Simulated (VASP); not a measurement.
# HfW14 (a cell with a defect) in VASP: notebook

Aim: see how the results for HfW14 (a cell with a defect) move with the level of theory and the settings. Levels: PBE, LDA. Tasks: single point.

Program: VASP 6.6.1. These are calculated values, not measurements. Logs are shortened: lines on timing, memory, paths and dates and some standing lists are left out, and cuts for length are marked.

## 1. The cell of the first run

The cell holds a defect, 15 atoms: a = 6.368 Å, b = 6.368 Å, c = 6.368 Å, α = 90.00°, β = 90.00°, γ = 90.00°.

## 2. Single point, PBE

File INCAR:

```
SYSTEM = HfW14
ALGO = Normal
EDIFF = 1E-6
ENCUT = 400
GGA = PE
GGA_COMPAT = .False.
ISIF = 2
ISMEAR = 1
LASPH = .True.
LCHARG = .True.
LELF = .True.
LREAL = .False.
LVHAR = .True.
LWAVE = .False.
NBANDS = 116
NELM = 120
PREC = Accurate
SIGMA = 0.1
```

File KPOINTS:

```
k-points
0
Gamma
  3 3 3
  0 0 0
```

File POSCAR:

```
HfW14
1.0
    6.3684112200      0.0000000000      0.0000000000
    0.0000000000      6.3684112200      0.0000000000
    0.0000000000      0.0000000000      6.3684112200
W Hf
14 1
Direct
   -0.0040071219     -0.0035481377     -0.0031119222
    0.0040377418      0.0044675193      0.4937686797
    0.2414361992      0.2418739850      0.7576103102
    0.0040547005      0.4933140922      0.0049352969
    0.2414335298      0.7572026732      0.2423265312
   -0.0079517478      0.5001570863      0.5006157564
    0.2442530713      0.7479049068      0.7483587092
    0.4928733230      0.0044706598      0.0049249332
    0.7567108708      0.2418818363      0.2423292006
    0.4997381435     -0.0074866397      0.5006157564
    0.7474602119      0.2447109563      0.7483563538
    0.4997368873      0.5001536317     -0.0070501101
    0.7474641375      0.7479020804      0.2451410479
    0.7481393452      0.7485983294      0.7490175862
    0.4781132836      0.4785807472      0.4790122520
```

Potentials or basis: VASP PAW PBE potentials, release 64 (W_sv, Hf_pv).

Launch:

```console
$ cat potpaw_PBE.64/W_sv/POTCAR potpaw_PBE.64/Hf_pv/POTCAR > POTCAR
$ mpirun -np 1 vasp_std > vasp.out
```

OUTCAR:

```text
SYSTEM = HfW14
   EDIFF = 1E-6
   ENCUT = 400
   GGA = PE
   ISIF = 2
   ISMEAR = 1
   LASPH = .True.
   LREAL = .False.
   NELM = 120
   PREC = Accurate

 ion  position               nearest neighbor table
   1  0.996  0.996  0.997-   5 2.68   3 2.68   9 2.68  14 2.73  11 2.74  13 2.74   7 2.74   4 3.17
                             8 3.17   2 3.17   2 3.20   8 3.20   4 3.21
   2  0.004  0.004  0.494-   5 2.71   9 2.71   3 2.72   7 2.76  11 2.76  13 2.80  14 2.82   6 3.16
                            10 3.16   1 3.17   1 3.20  10 3.21   6 3.21
   3  0.241  0.242  0.758-   1 2.68   4 2.71   8 2.71   2 2.72  12 2.77  15 2.77  10 2.81   6 2.81
                             7 3.15  11 3.15  11 3.22   7 3.22
   4  0.004  0.493  0.005-   3 2.71   9 2.71   5 2.72   7 2.76  13 2.76  11 2.80  14 2.82   6 3.16
                            12 3.16   1 3.17   1 3.21  12 3.21   6 3.21
   5  0.241  0.757  0.242-   1 2.68   2 2.71   8 2.71   4 2.72  10 2.77  15 2.77   6 2.81  12 2.81
                             7 3.15  13 3.15  13 3.22   7 3.22
   6  0.992  0.500  0.501-  14 2.72   7 2.75  11 2.75  13 2.75   9 2.77   3 2.81   5 2.81  15 3.10
                             4 3.16   2 3.16   2 3.21   4 3.21  15 3.28
   7  0.244  0.748  0.748-   1 2.74   6 2.75  12 2.75  10 2.75   4 2.76   2 2.76   8 2.80  15 2.85
                             5 3.15   3 3.15  14 3.16  14 3.21   3 3.22   5 3.22
   8  0.493  0.004  0.005-   5 2.71   3 2.71   9 2.72  13 2.76  11 2.76   7 2.80  14 2.82  12 3.16
                            10 3.16   1 3.17   1 3.20  10 3.21  12 3.21
   9  0.757  0.242  0.242-   1 2.68   4 2.71   2 2.71   8 2.72   6 2.77  15 2.77  12 2.81  10 2.81
                            11 3.15  13 3.15  13 3.22  11 3.22
  10  0.500  0.993  0.501-  14 2.72  11 2.75  13 2.75   7 2.75   5 2.77   9 2.81   3 2.81  15 3.10
                             8 3.16   2 3.16   2 3.21   8 3.21  15 3.28
  11  0.747  0.245  0.748-   1 2.74  10 2.75  12 2.75   6 2.75   8 2.76   2 2.76   4 2.80  15 2.85
                             9 3.15   3 3.15  14 3.16  14 3.21   3 3.22   9 3.22
  12  0.500  0.500  0.993-  14 2.72  13 2.75  11 2.75   7 2.75   3 2.77   9 2.81   5 2.81  15 3.10
                             4 3.16   8 3.16   8 3.21   4 3.21  15 3.28
  13  0.747  0.748  0.245-   1 2.74  12 2.75   6 2.75  10 2.75   8 2.76   4 2.76   2 2.80  15 2.85
                             5 3.15   9 3.15  14 3.16  14 3.21   9 3.22   5 3.22
  14  0.748  0.749  0.749-  10 2.72   6 2.72  12 2.72   1 2.73   2 2.82   8 2.82   4 2.82  15 2.98
                            11 3.16   7 3.16  13 3.16  13 3.21   7 3.21  11 3.21
  15  0.478  0.479  0.479-   9 2.77   3 2.77   5 2.77   7 2.85  13 2.85  11 2.85  14 2.98  12 3.10
                             6 3.10  10 3.10  10 3.28   6 3.28  12 3.28

  LATTYP: Found a simple cubic cell.
 ALAT       =     6.3684112200

  Lattice vectors:

 A1 = (   6.3684112200,   0.0000000000,   0.0000000000)
 A2 = (   0.0000000000,   6.3684112200,   0.0000000000)
 A3 = (   0.0000000000,   0.0000000000,   6.3684112200)

Analysis of symmetry for initial positions (statically):
=====================================================================
 Subroutine PRICEL returns:
[... 167 lines left out ...]
   LEPSILON=     F    determine dielectric tensor
   LRPA    =     F    only Hartree local field effects (RPA)
 non-spin polarized calculation
 Methfessel and Paxton  Order N= 1 SIGMA  =   0.10
  energy-cutoff  :      400.00
  volume of cell :      258.28
 maximum number of plane-waves:      4701
 NGX is ok and might be reduce to    42
   NGX = 21   NGY = 21   NGZ = 21

 number of electron     206.0000018 magnetization

 Free energy of the ion-electron system (eV)
  ---------------------------------------------------
  ext. energy  EPLUGINS =         0.00000000
  ---------------------------------------------------
  free energy    TOTEN  =      -188.03338042 eV

  energy without entropy =     -188.01961660  energy(sigma->0) =     -188.02879248

 E-fermi :   9.6733     XC(G=0): -13.0515

 val. band max:        9.6440531399   @ k =   0.3333   0.0000   0.0000
 cond. band min:       9.7028361197   @ k =   0.0000   0.0000   0.0000
 fundamental gap:      0.0587829798
 Fermi energy:         9.6733215899

 k-point     1 :       0.0000    0.0000    0.0000
  band No.  band energies     occupation
      1     -64.2054      2.00000
      2     -64.1771      2.00000
      3     -64.1769      2.00000
      4     -64.1203      2.00000
      5     -64.1013      2.00000
      6     -64.0984      2.00000
[... 1641 lines left out ...]
    114      11.8719      0.00000
    115      12.0488      0.00000
 [bands above 115 left out]

------------------------ aborting loop because EDIFF is reached ----------------------------------------

  FORCE on cell =-STRESS in cart. coord.  units (eV):
  Direction    XX          YY          ZZ          XY          YZ          ZX
  --------------------------------------------------------------------------------------
  -------------------------------------------------------------------------------------
  Total       -2.7015743     -2.6980284     -2.7004645     -2.1571787     -2.1573874     -2.1583643
  in kB      -16.7584639    -16.7364675    -16.7515795    -13.3814573    -13.3827521    -13.3888116
  external PRESSURE =     -16.7488370 kB  Pullay stress =       0.0000000 kB

 VOLUME and BASIS-vectors are now :
 -----------------------------------------------------------------------------
  energy-cutoff  :      400.00
  volume of cell :      258.28
      direct lattice vectors                 reciprocal lattice vectors
     6.368411220  0.000000000  0.000000000     0.157025036  0.000000000  0.000000000
     0.000000000  6.368411220  0.000000000     0.000000000  0.157025036  0.000000000
     0.000000000  0.000000000  6.368411220     0.000000000  0.000000000  0.157025036

 POSITION                                       TOTAL-FORCE (eV/Angst)
 -----------------------------------------------------------------------------------
      6.34289      6.34582      6.34859         0.006431      0.005188      0.006007
      0.02571      0.02845      3.14452         0.004999      0.006811     -0.000304
      1.53756      1.54035      4.82477         0.020081      0.020347     -0.021218
      0.02582      3.14163      0.03143         0.004313      0.000687      0.005035
      1.53755      4.82218      1.54324         0.020320     -0.024301      0.020038
      6.31777      3.18521      3.18813         0.016261     -0.009434     -0.010138
      1.55550      4.76297      4.76586         0.011369     -0.016333     -0.016760
      3.13882      0.02847      0.03136         0.000243      0.006076      0.005021
      4.81905      1.54040      1.54325        -0.020808      0.019599      0.019959
      3.18254      6.32073      3.18813        -0.011857      0.015158     -0.010862
      4.76013      1.55842      4.76584        -0.016248      0.011063     -0.016783
      3.18253      3.18518      6.32351        -0.011063     -0.009063      0.015218
      4.76016      4.76295      1.56116        -0.016578     -0.015947      0.011136
      4.76446      4.76738      4.77005        -0.009805     -0.011580     -0.008414
      3.04482      3.04780      3.05055         0.002342      0.001729      0.002064
 -----------------------------------------------------------------------------------
    total drift:                               -0.000121      0.000413      0.000187

  FREE ENERGIE OF THE ION-ELECTRON SYSTEM (eV)
  ---------------------------------------------------
  free  energy   TOTEN  =      -188.0333804197 eV

  energy  without entropy=     -188.0196165952  energy(sigma->0) =     -188.02879248
```

stdout:

```text
POSCAR found type information on POSCAR W Hf
 POSCAR found :  2 types and      15 ions
 scaLAPACK will be used
 LDA part: xc-table for (Slater+PW92), standard interpolation
 POSCAR, INCAR and KPOINTS ok, starting setup
 FFT: planning ... GRIDC
 FFT: planning ... GRID_SOFT
 FFT: planning ... GRID
 WAVECAR not read
 entering main loop
```

Wall time 7.3 min (1 thread of Intel Xeon 8259CL, shared host); peak memory 0.37 GiB.

Results:

```
Free energy            : -188.0334 eV
Pressure               : -1.7 GPa
Largest force          : 0.037 eV/Å
Band gap on the k mesh : zero (bands 103 and 104 overlap by 1.06 eV)
```

Forces on the atoms (eV/Å):
```
W    0.006  0.005  0.006
W    0.005  0.007  0.000
W    0.020  0.020 -0.021
W    0.004  0.001  0.005
W    0.020 -0.024  0.020
W    0.016 -0.009 -0.010
W    0.011 -0.016 -0.017
W    0.000  0.006  0.005
W   -0.021  0.020  0.020
W   -0.012  0.015 -0.011
W   -0.016  0.011 -0.017
W   -0.011 -0.009  0.015
W   -0.017 -0.016  0.011
W   -0.010 -0.012 -0.008
Hf   0.002  0.002  0.002
```

Stress tensor (GPa, compression positive):
```
-1.68 -1.34 -1.34
-1.34 -1.67 -1.34
-1.34 -1.34 -1.68
```

Levels at points of the mesh, in eV from the Fermi level:
```
           k point  band 102  band 103  band 104  band 105  band 106  band 107
(0.00, 0.00, 0.00)      0.38      0.38      0.41      1.06      1.06      1.08
```

Caveat: spin-orbit coupling is left out, which moves the levels of the heavy elements.

## 3. Single point, LDA

File INCAR:

```
ALGO     = Normal         # electronic algorithm
EDIFF    = 1E-6           # SCF threshold, eV
ENCUT    = 400            # plane-wave cutoff, eV
GGA_COMPAT= F            
ISIF     = 2              # what is computed and relaxed
ISMEAR   = 1              # smearing method
LASPH    = T              # aspherical terms in the spheres
LCHARG   = F              # write CHGCAR
LREAL    = F              # projectors in reciprocal space
LWAVE    = F              # write WAVECAR
NBANDS   = 116            # bands
NELM     = 120            # most SCF steps
PREC     = Accurate       # precision mode
SIGMA    = 0.1            # smearing width, eV
```

File KPOINTS:

```
k-points
0
Gamma
  3 3 3
```

File POSCAR:

```
HfW14
1.0
    6.3684112200      0.0000000000      0.0000000000
    0.0000000000      6.3684112200      0.0000000000
    0.0000000000      0.0000000000      6.3684112200
W Hf
14 1
Direct
   -0.0008513200     -0.0024337100     -0.0019862900
   -0.0000640700     -0.0016500600      0.5019452800
    0.2477037600      0.2461274700      0.7541243000
   -0.0000731400      0.5015024400     -0.0012098900
    0.2476980100      0.7536918000      0.2465881300
   -0.0094131400      0.5043287300      0.5047745200
    0.2543735000      0.7417974600      0.7422610000
    0.5030918600     -0.0016637600     -0.0012093400
    0.7552901000      0.2461268700      0.2465885100
    0.5059130200     -0.0109956900      0.5047668100
    0.7433704900      0.2527869200      0.7422584000
    0.5059082000      0.5043224600     -0.0105491300
    0.7433727400      0.7417916600      0.2532262900
    0.7511758700      0.7495820200      0.7500076500
    0.2691204000      0.2675360300      0.2679715900
```

Potentials or basis: VASP PAW LDA potentials, release 64 (W_sv, Hf_pv).

Launch:

```console
$ cat potpaw_LDA.64/W_sv/POTCAR potpaw_LDA.64/Hf_pv/POTCAR > POTCAR
$ mpirun -np 1 vasp_std > vasp.out
```

OUTCAR:

```text
EDIFF = 1E-6
   ENCUT = 400
   ISIF = 2
   ISMEAR = 1
   LASPH = T
   LREAL = F
   NELM = 120
   PREC = Accurate

 ion  position               nearest neighbor table
   1  0.999  0.998  0.998-   9 2.72   5 2.72   3 2.72  14 2.74   7 2.82  11 2.82  13 2.82  15 2.98
                             8 3.16   4 3.16   2 3.16   2 3.21   4 3.21   8 3.21
   2  1.000  0.998  0.502-  14 2.74   3 2.75   5 2.75   9 2.75   7 2.76  11 2.76  13 2.80  15 2.85
                             6 3.15  10 3.15   1 3.16   1 3.21  10 3.22   6 3.22
   3  0.248  0.246  0.754-   1 2.72   2 2.75   4 2.75   8 2.75  12 2.77   6 2.81  10 2.81  15 3.10
                            11 3.16   7 3.16   7 3.21  11 3.21  15 3.28
   4  1.000  0.502  0.999-  14 2.74   5 2.75   9 2.75   3 2.75   7 2.76  13 2.76  11 2.80  15 2.85
                             6 3.15  12 3.15   1 3.16   1 3.21  12 3.22   6 3.22
   5  0.248  0.754  0.247-   1 2.72   4 2.75   2 2.75   8 2.75  10 2.77   6 2.81  12 2.81  15 3.10
                             7 3.16  13 3.16  13 3.21   7 3.21  15 3.28
   6  0.991  0.504  0.505-  14 2.68  13 2.71  11 2.71   7 2.72   9 2.77  15 2.77   5 2.81   3 2.81
                             4 3.15   2 3.15   2 3.22   4 3.22
   7  0.254  0.742  0.742-  12 2.71  10 2.71   6 2.72   4 2.76   2 2.76   8 2.80   1 2.82   3 3.16
                             5 3.16  14 3.16  14 3.21   5 3.21   3 3.21
   8  0.503  0.998  0.999-  14 2.74   9 2.75   5 2.75   3 2.75  13 2.76  11 2.76   7 2.80  15 2.85
                            12 3.15  10 3.15   1 3.16   1 3.21  10 3.22  12 3.22
   9  0.755  0.246  0.247-   1 2.72   8 2.75   2 2.75   4 2.75   6 2.77  10 2.81  12 2.81  15 3.10
                            13 3.16  11 3.16  11 3.21  13 3.21  15 3.28
  10  0.506  0.989  0.505-  14 2.68  13 2.71   7 2.71  11 2.72   5 2.77  15 2.77   9 2.81   3 2.81
                             2 3.15   8 3.15   8 3.22   2 3.22
  11  0.743  0.253  0.742-  12 2.71   6 2.71  10 2.72   8 2.76   2 2.76   4 2.80   1 2.82   3 3.16
                             9 3.16  14 3.16  14 3.21   9 3.21   3 3.21
  12  0.506  0.504  0.989-  14 2.68  11 2.71   7 2.71  13 2.72   3 2.77  15 2.77   9 2.81   5 2.81
                             8 3.15   4 3.15   4 3.22   8 3.22
  13  0.743  0.742  0.253-  10 2.71   6 2.71  12 2.72   8 2.76   4 2.76   2 2.80   1 2.82   9 3.16
                             5 3.16  14 3.16  14 3.21   5 3.21   9 3.21
  14  0.751  0.750  0.750-   6 2.68  10 2.68  12 2.68   1 2.74   2 2.74   4 2.74   8 2.74  13 3.16
[... 201 lines left out ...]
  energy without entropy =     -204.36904139  energy(sigma->0) =     -204.37206084

 E-fermi :   9.5291     XC(G=0): -13.2443

 val. band max:        9.4962277423   @ k =   0.0000  -0.3333   0.3333
 cond. band min:       9.5582861605   @ k =   0.0000   0.0000   0.0000
 fundamental gap:      0.0620584182
 Fermi energy:         9.5291309700

 k-point     1 :       0.0000    0.0000    0.0000
  band No.  band energies     occupation
      1     -63.9040      2.00000
      2     -63.8720      2.00000
      3     -63.8718      2.00000
      4     -63.8203      2.00000
      5     -63.8043      2.00000
      6     -63.7969      2.00000
[... 1641 lines left out ...]
    114      11.7153      0.00000
    115      11.8821      0.00000
 [bands above 115 left out]

------------------------ aborting loop because EDIFF is reached ----------------------------------------

  FORCE on cell =-STRESS in cart. coord.  units (eV):
  Direction    XX          YY          ZZ          XY          YZ          ZX
  --------------------------------------------------------------------------------------
  -------------------------------------------------------------------------------------
  Total      -21.6567500    -21.6577897    -21.6564700     -2.1004554     -2.0988831     -2.0994761
  in kB     -134.3416164   -134.3480656   -134.3398792    -13.0295898    -13.0198369    -13.0235149
  external PRESSURE =    -134.3431871 kB  Pullay stress =       0.0000000 kB

 VOLUME and BASIS-vectors are now :
 -----------------------------------------------------------------------------
  energy-cutoff  :      400.00
  volume of cell :      258.28
      direct lattice vectors                 reciprocal lattice vectors
     6.368411220  0.000000000  0.000000000     0.157025036  0.000000000  0.000000000
     0.000000000  6.368411220  0.000000000     0.000000000  0.157025036  0.000000000
     0.000000000  0.000000000  6.368411220     0.000000000  0.000000000  0.157025036

 POSITION                                       TOTAL-FORCE (eV/Angst)
 -----------------------------------------------------------------------------------
      6.36299      6.35291      6.35576        -0.025707     -0.025834     -0.026195
      6.36800      6.35790      3.19659         0.000777      0.001032      0.021990
      1.57748      1.56744      4.80257        -0.081832     -0.082533      0.078976
      6.36795      3.19377      6.36071         0.001146      0.021594      0.001245
      1.57744      4.79982      1.57037        -0.081723      0.077654     -0.083486
      6.30846      3.21177      3.21461        -0.010330      0.010624      0.010832
      1.61996      4.72407      4.72702        -0.081373      0.074049      0.072746
      3.20390      6.35782      6.36071         0.021268      0.001712      0.001038
      4.81000      1.56744      1.57038         0.076048     -0.082629     -0.083475
      3.22186      6.29839      3.21456         0.010985     -0.010610      0.011677
      4.73409      1.60985      4.72701         0.074600     -0.081662      0.072815
      3.22183      3.21173      6.30123         0.011642      0.011541     -0.011095
      4.73410      4.72403      1.61265         0.074106      0.073953     -0.081172
      4.78380      4.77365      4.77636         0.081402      0.082553      0.084635
      1.71387      1.70378      1.70655        -0.071010     -0.071444     -0.070532
 -----------------------------------------------------------------------------------
    total drift:                               -0.000015      0.000151      0.000057

  FREE ENERGIE OF THE ION-ELECTRON SYSTEM (eV)
  ---------------------------------------------------
  free  energy   TOTEN  =      -204.3735705703 eV

  energy  without entropy=     -204.3690413853  energy(sigma->0) =     -204.37206084
```

OSZICAR:

```text
N       E                     dE             d eps       ncg     rms          rms(c)
DAV:   1     0.272440272366E+04    0.27244E+04   -0.10265E+05  3264   0.174E+03
DAV:   2     0.989688764067E+01   -0.27145E+04   -0.26689E+04  3248   0.614E+02
DAV:   3    -0.202683276877E+03   -0.21258E+03   -0.20068E+03  3912   0.149E+02
DAV:   4    -0.213981725196E+03   -0.11298E+02   -0.10761E+02  3856   0.279E+01
DAV:   5    -0.214437023223E+03   -0.45530E+00   -0.44934E+00  4024   0.506E+00    0.977E+01
DAV:   6    -0.206607080912E+03    0.78299E+01   -0.17306E+01  3912   0.182E+01    0.411E+01
DAV:   7    -0.205958075173E+03    0.64901E+00   -0.20618E+01  4104   0.197E+01    0.192E+01
DAV:   8    -0.204403973103E+03    0.15541E+01   -0.65459E+00  4120   0.978E+00    0.118E+01
DAV:   9    -0.204406267263E+03   -0.22942E-02   -0.43816E-01  3912   0.283E+00    0.444E+00
DAV:  10    -0.204377716007E+03    0.28551E-01   -0.26462E-01  4168   0.308E+00    0.168E+00
DAV:  11    -0.204373746479E+03    0.39695E-02   -0.38604E-02  4104   0.110E+00    0.540E-01
DAV:  12    -0.204373627888E+03    0.11859E-03   -0.34954E-03  4000   0.285E-01    0.228E-01
DAV:  13    -0.204373580921E+03    0.46967E-04   -0.57886E-04  4224   0.128E-01    0.176E-01
DAV:  14    -0.204373576091E+03    0.48303E-05   -0.21336E-04  4128   0.891E-02    0.775E-02
DAV:  15    -0.204373571373E+03    0.47173E-05   -0.44942E-05  4120   0.412E-02    0.157E-02
DAV:  16    -0.204373570570E+03    0.80293E-06   -0.78553E-06  3480   0.166E-02
   1 F= -.20437357E+03 E0= -.20437206E+03  d E =-.452918E-02
```

It took 6.9 min on 1 thread of Intel Xeon 8259CL, shared host; peak memory 0.33 GiB.

Results:

| Property | Result |
| --- | --- |
| Free energy | -204.3736 eV |
| Pressure | -13.4 GPa |
| Largest force | 0.144 eV/Å |
| Band gap on the k mesh | zero (bands 103 and 104 overlap by 1.05 eV) |

Forces on the atoms (eV/Å):
```
W   -0.026 -0.026 -0.026
W    0.001  0.001  0.022
W   -0.082 -0.083  0.079
W    0.001  0.022  0.001
W   -0.082  0.078 -0.083
W   -0.010  0.011  0.011
W   -0.081  0.074  0.073
W    0.021  0.002  0.001
W    0.076 -0.083 -0.083
W    0.011 -0.011  0.012
W    0.075 -0.082  0.073
W    0.012  0.012 -0.011
W    0.074  0.074 -0.081
W    0.081  0.083  0.085
Hf  -0.071 -0.071 -0.071
```

Stress tensor (GPa, compression positive):
```
-13.43  -1.30  -1.30
 -1.30 -13.43  -1.30
 -1.30  -1.30 -13.43
```

Caveat: spin-orbit coupling is left out, which moves the levels of the heavy elements.

The gap in the log of VASP goes by the Fermi energy; the results here count the filled bands.